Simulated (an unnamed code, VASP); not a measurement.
# NaI: VASP beside the unnamed code

```
Na I
1.0
     4.55586    0.00000    0.00000
    -2.27793    3.94549    0.00000
     0.00000    0.00000    7.42605
Na I
2 2
Direct
  0.33333 0.66667 0.00000
  0.66667 0.33333 0.50000
  0.33333 0.66667 0.37600
  0.66667 0.33333 0.87600
```

Alike in both runs: task relaxation of cell and atoms; functional PBE; k mesh 10 × 10 × 6; occupations fermi-dirac, width 0.08 eV; no spin polarisation.

```csv
,VASP,unnamed code
version,VASP 6.6.1,unnamed code
potentials or method,"VASP PAW PBE potentials, release 64 (Na_pv, I)","PAW with the unnamed code's default frozen-core files, scalar-relativistic"
plane-wave cutoff (eV),600,420
valence electrons in the cell,28,52
```

```csv
,VASP,unnamed code,unnamed code less VASP
relaxed volume (Å³/atom),45.77,45.89,+0.122
relaxed cell length with the largest relative difference (Å),7.979,8.006,+0.0273
```

VASP's potentials hold 28 valence electrons a cell and the unnamed code's 52, so a difference there can come from the potentials and not from the codes.

Neither program's run includes spin-orbit coupling. Noted on VASP's run: the volume moved by over 15 %.
